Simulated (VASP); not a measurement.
Set up this calculation in VASP 6.6.1, as the native input.

```
Task                               : single point
Functional                         : PBE0
Potentials or basis                : VASP PAW PBE potentials, release 64 (Si, F)
Cutoff                             : 520 eV
k mesh                             : 6 × 6 × 6
Occupations                        : fermi-dirac, width 0.05 eV
Spin                               : no spin polarisation
Dipole correction                  : no
Grid for exact exchange (PRECFOCK) : Normal
Further INCAR settings             : ALGO = Normal; EDIFF = 1e-06; NBANDS = 12
Share of exact exchange            : 0.25
```

Crystal: SiF.

```
Si F
1.0
     1.33860    0.77284    3.89831
    -1.33860    0.77284    3.89831
     0.00000   -1.54568    3.89831
Si F
1 1
Direct
  0.50000 0.50000 0.50000
  0.00000 0.00000 0.00000
```

The input as run:

POSCAR

```
SiF
1.0
    1.3386000000      0.7728400000      3.8983100000
   -1.3386000000      0.7728400000      3.8983100000
    0.0000000000     -1.5456800000      3.8983100000
Si F
1 1
Direct
    0.5000000000      0.5000000000      0.5000000000
    0.0000000000      0.0000000000      0.0000000000
```

INCAR.step1

```
SYSTEM = SiF
ALGO     = Normal         ! electronic algorithm
EDIFF    = 1E-5           ! SCF threshold, eV
ENCUT    = 520            ! plane-wave cutoff, eV
GGA      = PE             ! functional
ISIF     = 2              ! what is computed and relaxed
ISMEAR   = -1             ! smearing method
LASPH    = .TRUE.         ! aspherical terms in the spheres
LCHARG   = .FALSE.        ! write CHGCAR
LREAL    = .FALSE.        ! projectors in reciprocal space
LWAVE    = .TRUE.         ! write WAVECAR
NBANDS   = 12             ! bands
NELM     = 100            ! most SCF steps
PREC     = Accurate       ! precision mode
SIGMA    = 0.05           ! smearing width, eV
```

INCAR.step2

```
SYSTEM = SiF
AEXX     = 0.25           ! exact-exchange fraction
ALGO     = Normal         ! electronic algorithm
EDIFF    = 1E-6           ! SCF threshold, eV
ENCUT    = 520            ! plane-wave cutoff, eV
GGA      = PE             ! functional
ISIF     = 2              ! what is computed and relaxed
ISMEAR   = -1             ! smearing method
ISTART   = 1            
LASPH    = .TRUE.         ! aspherical terms in the spheres
LCHARG   = .FALSE.        ! write CHGCAR
LHFCALC  = .TRUE.         ! exact exchange
LREAL    = .FALSE.        ! projectors in reciprocal space
LWAVE    = .FALSE.        ! write WAVECAR
NBANDS   = 12             ! bands
NELM     = 100            ! most SCF steps
PREC     = Accurate       ! precision mode
PRECFOCK = Normal       
SIGMA    = 0.05           ! smearing width, eV
```

KPOINTS

```
k-points
0
G
  6 6 6
  0 0 0
```

Potentials or basis: VASP PAW PBE potentials, release 64 (Si, F).

Run with:

```sh
$ cat potpaw_PBE.64/Si/POTCAR potpaw_PBE.64/F/POTCAR > POTCAR
$ cp INCAR.step1 INCAR
$ mpirun -np 1 vasp_std > vasp.out
$ cp INCAR.step2 INCAR
$ mpirun -np 1 vasp_std > vasp.out
```

Results of the run:

The pressure is -3.3 GPa and the band gap on the k mesh is zero (an odd number of electrons rules out a gap without spin polarisation).

Caveat: the k points lie up to 0.46 Å⁻¹ apart, too coarse for converged energies and pressures of a metal; the PAW data sets were made with another functional, which shifts forces and pressure a little; an odd number of electrons without spin polarisation forces a metal; a magnetic or distorted state may lie lower.

Wall time 39 min on 1 thread of Intel(R) Xeon(R) Platinum 8375C CPU @ 2.90GHz (Ice Lake), with other jobs on the host, peak memory 0.18 GiB.
